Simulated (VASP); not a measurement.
# SnSe in VASP: single point with r2SCAN

Aim: the single point of SnSe with r2SCAN.

Everything below comes from runs of VASP 6.6.1. Logs are shortened: lines on timing, memory, paths and dates and some standing lists are left out, and cuts for length are marked.

### Step 1. The cell of the first run

The cell holds a slab with vacuum, 4 atoms: a = 4.286 Å, b = 4.286 Å, c = 10.990 Å, α = 90.00°, β = 90.00°, γ = 90.00°.

### Step 2. Single point, r2SCAN (atom 3 (Se) moved +0.175 Å towards its neighbour atom 1 (Sn) at 2.678 Å)

Contents of POSCAR:

```
SnSe
1.0
    4.2860948229      0.0000000000      0.0000000000
    0.0000000000      4.2860948229      0.0000000000
    0.0000000000      0.0000000000     10.9898489716
Sn Se
2 2
Direct
    0.5000000000      0.0000000000      0.3713940265
    0.0000000000      0.5000000000      0.6286059735
    0.5000000000      0.0000000000      0.5991640968
    0.0000000000      0.5000000000      0.3849121175
```

Contents of INCAR.step1:

```
PREC = Accurate
ENCUT = 520
ISMEAR = 0
SIGMA = 0.05
LREAL = False
LASPH = True
NELM = 60
NBANDS = 28
GGA = PE
ALGO = Normal
EDIFF = 1E-4
LWAVE = True
LCHARG = False
```

Contents of INCAR.step2:

```
PREC = Accurate
ENCUT = 520
EDIFF = 1E-7
ISMEAR = 0
SIGMA = 0.05
LREAL = False
LASPH = True
NELM = 60
ALGO = Normal
ISIF = 2
LWAVE = False
LCHARG = True
METAGGA = R2SCAN
LMIXTAU = True
LELF = True
LVHAR = True
NBANDS = 28
ISTART = 1
```

Contents of KPOINTS:

```
regular mesh
0
Gamma
  6 6 4
```

Potentials or basis: VASP PAW PBE potentials, release 64 (Sn_d, Se).

On the command line:

```sh
$ cat potpaw_PBE.64/Sn_d/POTCAR potpaw_PBE.64/Se/POTCAR > POTCAR
$ cp INCAR.step1 INCAR
$ mpirun -np 1 vasp_std > vasp.out
$ cp INCAR.step2 INCAR
$ mpirun -np 1 vasp_std > vasp.out
```

OUTCAR:

```text
PREC = Accurate
   ENCUT = 520
   EDIFF = 1E-7
   ISMEAR = 0
   LREAL = False
   LASPH = True
   NELM = 60
   ISIF = 2
   METAGGA = R2SCAN
   ISTART = 1

 ion  position               nearest neighbor table
   1  0.500  0.000  0.371-   3 2.50   4 3.03   4 3.03   4 3.03   4 3.03
   2  0.000  0.500  0.629-   4 2.68   3 3.05   3 3.05   3 3.05   3 3.05
   3  0.500  0.000  0.599-   1 2.50   2 3.05   2 3.05   2 3.05   2 3.05
   4  0.000  0.500  0.385-   2 2.68   1 3.03   1 3.03   1 3.03   1 3.03

  LATTYP: Found a simple tetragonal cell.
 ALAT       =     4.2860948229
 C/A-ratio  =     2.5640704244

  Lattice vectors:

 A1 = (   4.2860948229,   0.0000000000,   0.0000000000)
 A2 = (   0.0000000000,   4.2860948229,   0.0000000000)
 A3 = (   0.0000000000,   0.0000000000,  10.9898489716)

Analysis of symmetry for initial positions (statically):
=====================================================================
 Subroutine PRICEL returns:
 Original cell was already a primitive cell.

 Routine SETGRP: Setting up the symmetry group for a
 simple tetragonal supercell.

 Subroutine GETGRP returns: Found  8 space group operations
 (whereof  4 operations were pure point group operations)
 out of a pool of 16 trial point group operations.

The static configuration has the point symmetry C_2v.
 The point group associated with its full space group is C_4v.

Analysis of symmetry for dynamics (positions and initial velocities):
=====================================================================
 Subroutine PRICEL returns:
 Original cell was already a primitive cell.

 Routine SETGRP: Setting up the symmetry group for a
 simple tetragonal supercell.

 Subroutine GETGRP returns: Found  8 space group operations
 (whereof  4 operations were pure point group operations)
 out of a pool of 16 trial point group operations.

The dynamic configuration has the point symmetry C_2v.
 The point group associated with its full space group is C_4v.

 Subroutine INISYM returns: Found  8 space group operations
 (whereof  4 operations are pure point group operations),
 and found     1 'primitive' translations

----------------------------------------------------------------------------------------

                                     Primitive cell

  volume of cell :     201.8902
[... 85 lines left out ...]
   ISTART =      1    job   : 0-new  1-cont  2-samecut
   ICHARG =      0    charge: 1-file 2-atom 10-const
   ISPIN  =      1    spin polarized calculation?
   LNONCOLLINEAR =      F non collinear calculations
   LSORBIT =      F    spin-orbit coupling
   LASPH  =      T    aspherical Exc in radial PAW
   ENCUT  =  520.0 eV  38.22 Ry    6.18 a.u.   7.97  7.97 20.43*2*pi/ulx,y,z
   NELM   =     60;   NELMIN=  2; NELMDL=  0     # of ELM steps
   EDIFF  = 0.1E-06   stopping-criterion for ELM
   LREAL  =      F    real-space projection
   EDIFFG = 0.1E-05   stopping-criterion for IOM
   NSW    =      0    number of steps for IOM
   IBRION =     -1    ionic relax: 0-MD 1-quasi-New 2-CG
   NFREE  =      0    steps in history (QN), initial steepest desc. (CG)
   ISIF   =      2    stress and relaxation
   ISYM   =      2    0-nonsym 1-usesym 2-fastsym
   POTIM  = 0.5000    time-step for ionic-motion
   TEBEG  =    0.0;   TEEND  =   0.0 temperature during run
   PSTRESS=    0.0 pullay stress
   NELECT =      40.0000    total number of electrons
   NUPDOWN=      -1.0000    fix difference up-down
   EMIN   =  10.00;   EMAX   =-10.00  energy-range for DOS
   EFERMI =   0.00;   METHOD = LEGACY
   ISMEAR =     0;   SIGMA  =   0.05  broadening in eV -4-tet -1-fermi 0-gaus
   EFERMI_NEDOS =   21; number of points for ismear=-14 and -15
   IALGO  =     38    algorithm
   IMIX   =      4    mixing-type and parameters
     AMIX     =   0.40;   BMIX     =  1.00
     AMIX_MAG =   1.60;   BMIX_MAG =  1.00
  volume/ion in A,a.u.               =      50.47       340.61
  Fermi-wavevector in a.u.,A,eV,Ry     =   0.954384  1.803524 12.392846  0.910848
  Thomas-Fermi vector in A             =   2.083125
   LORBIT       =      0    0 simple, 1 ext, 2 COOP (PROOUT), +10 PAW based schemes
   METAGGA = R2SCAN    functional components
   LHFCALC =     F    Hartree Fock is set to
   AEXX    =    0.0000 exact exchange contribution
   IVDW    =     0    specifies the selected vdW correction
   LEPSILON=     F    determine dielectric tensor
   LRPA    =     F    only Hartree local field effects (RPA)
 non-spin polarized calculation
 Gauss-broadening in eV      SIGMA  =   0.05
  energy-cutoff  :      520.00
  volume of cell :      201.89
 maximum number of plane-waves:      5484
 NGX is ok and might be reduce to    32

 number of electron      40.0000019 magnetization

 Free energy of the ion-electron system (eV)
  ---------------------------------------------------
  ext. energy  EPLUGINS =         0.00000000
  ---------------------------------------------------
  free energy    TOTEN  =       -79.44711967 eV

  energy without entropy =      -79.44711967  energy(sigma->0) =      -79.44711967

 E-fermi :   0.7538     XC(G=0):  -6.1688

 val. band max:        0.4662066839   @ k =   0.3333   0.0000   0.5000
 cond. band min:       2.0912382595   @ k =   0.3333   0.0000   0.5000
 fundamental gap:      1.6250315756
 Fermi energy:         0.7537500999

 k-point     1 :       0.0000    0.0000    0.0000
  band No.  band energies     occupation
      1     -21.5001      2.00000
      2     -21.4935      2.00000
      3     -21.4248      2.00000
      4     -21.4058      2.00000
      5     -21.4058      2.00000
      6     -21.1539      2.00000
[... 733 lines left out ...]
     27       7.2447      0.00000
     28       7.4047      0.00000

 [... further k-points ...]
[... 5 lines left out ...]
  --------------------------------------------------------------------------------------
  -------------------------------------------------------------------------------------
  Total        0.1070115      0.1070115      3.4089111      0.0000000      0.0000000      0.0000000
  in kB        0.8492307      0.8492307     27.0527233      0.0000000      0.0000000      0.0000000
  external PRESSURE =       9.5837282 kB  Pullay stress =       0.0000000 kB

 VOLUME and BASIS-vectors are now :
 -----------------------------------------------------------------------------
  energy-cutoff  :      520.00
  volume of cell :      201.89
      direct lattice vectors                 reciprocal lattice vectors
     4.286094823  0.000000000  0.000000000     0.233312617  0.000000000  0.000000000
     0.000000000  4.286094823  0.000000000     0.000000000  0.233312617  0.000000000
     0.000000000  0.000000000 10.989848972     0.000000000  0.000000000  0.090993061

 POSITION                                       TOTAL-FORCE (eV/Angst)
 -----------------------------------------------------------------------------------
      2.14305      0.00000      4.08156         0.000000      0.000000     -1.513664
      0.00000      2.14305      6.90828         0.000000      0.000000     -0.184403
      2.14305      0.00000      6.58472         0.000000      0.000000      1.583047
      0.00000      2.14305      4.23013         0.000000      0.000000      0.115021
 -----------------------------------------------------------------------------------
    total drift:                                0.000000     -0.000000     -0.000020

  FREE ENERGIE OF THE ION-ELECTRON SYSTEM (eV)
  ---------------------------------------------------
  free  energy   TOTEN  =       -79.4471196655 eV

  energy  without entropy=      -79.4471196655  energy(sigma->0) =      -79.44711967
```

OSZICAR.step1:

```text
N       E                     dE             d eps       ncg     rms          rms(c)
DAV:   1     0.343596412689E+03    0.34360E+03   -0.18614E+04  1736   0.145E+03
DAV:   2     0.322014967346E+02   -0.31139E+03   -0.30327E+03  1792   0.364E+02
DAV:   3    -0.142973144811E+02   -0.46499E+02   -0.45552E+02  2108   0.146E+02
DAV:   4    -0.165395382164E+02   -0.22422E+01   -0.22328E+01  1948   0.338E+01
DAV:   5    -0.166036052601E+02   -0.64067E-01   -0.64048E-01  2356   0.609E+00    0.480E+00
DAV:   6    -0.161155286271E+02    0.48808E+00   -0.11149E+00  2276   0.632E+00    0.298E+00
DAV:   7    -0.160911228888E+02    0.24406E-01   -0.37502E-01  2020   0.272E+00    0.126E+00
DAV:   8    -0.160808357007E+02    0.10287E-01   -0.46694E-02  2000   0.148E+00    0.271E-01
DAV:   9    -0.160768282626E+02    0.40074E-02   -0.96139E-03  1976   0.595E-01    0.132E-01
DAV:  10    -0.160755731392E+02    0.12551E-02   -0.24103E-03  1740   0.212E-01    0.550E-02
DAV:  11    -0.160759599510E+02   -0.38681E-03   -0.17982E-03  1520   0.156E-01    0.676E-02
DAV:  12    -0.160768980023E+02   -0.93805E-03   -0.41736E-04  1420   0.111E-01    0.246E-02
DAV:  13    -0.160772389919E+02   -0.34099E-03   -0.13920E-04  1352   0.702E-02    0.115E-02
DAV:  14    -0.160772608036E+02   -0.21812E-04   -0.23216E-05  1236   0.411E-02
   1 F= -.16077261E+02 E0= -.16077261E+02  d E =-.136500E-16
```

Wall time 12 min (1 thread of AMD EPYC (Zen 3), shared host); peak memory 0.38 GiB.

What came out:

| Quantity | Value |
| --- | --- |
| Free energy | -79.4471 eV |
| Largest force | 1.583 eV/Å |
| Band gap on the k mesh | 1.62 eV |

Forces on the atoms (eV/Å):
```
Sn   0.000  0.000 -1.514
Sn   0.000  0.000 -0.184
Se   0.000  0.000  1.583
Se   0.000  0.000  0.115
```

Levels at points of the mesh, in eV from the valence-band top:
| k point | band 16 | band 17 | band 18 | band 19 | band 20 | band 21 | band 22 | band 23 | band 24 | band 25 |
| --- | --- | --- | --- | --- | --- | --- | --- | --- | --- | --- |
| (0.00, 0.00, 0.00) | -3.36 | -3.36 | -1.72 | -1.72 | -0.17 | 1.94 | 4.10 | 4.20 | 4.43 | 4.43 |
| (0.50, 0.00, 0.00) | -2.31 | -1.92 | -1.60 | -0.69 | -0.10 | 1.80 | 2.03 | 2.22 | 2.50 | 3.58 |
| (0.50, 0.50, 0.00) | -5.09 | -3.20 | -3.20 | -1.79 | -1.78 | 3.92 | 4.58 | 4.58 | 4.68 | 5.42 |
| (0.00, 0.00, 0.50) | -3.36 | -3.36 | -1.72 | -1.72 | -0.17 | 1.80 | 4.10 | 4.43 | 4.43 | 5.16 |
| (0.50, 0.00, 0.50) | -2.31 | -1.92 | -1.60 | -0.69 | -0.10 | 1.80 | 2.03 | 2.22 | 2.49 | 3.50 |
| (0.50, 0.50, 0.50) | -5.09 | -3.20 | -3.20 | -1.78 | -1.78 | 3.89 | 4.58 | 4.58 | 4.64 | 5.45 |

Caveat: the cell differs from its parent crystal (atom 3 (Se) moved +0.175 Å towards its neighbour atom 1 (Sn) at 2.678 Å); there is no dipole correction, which matters where the two faces differ; the PAW data sets were made with another functional, which shifts forces and pressure a little; spin-orbit coupling is left out, which moves the levels of the heavy elements.
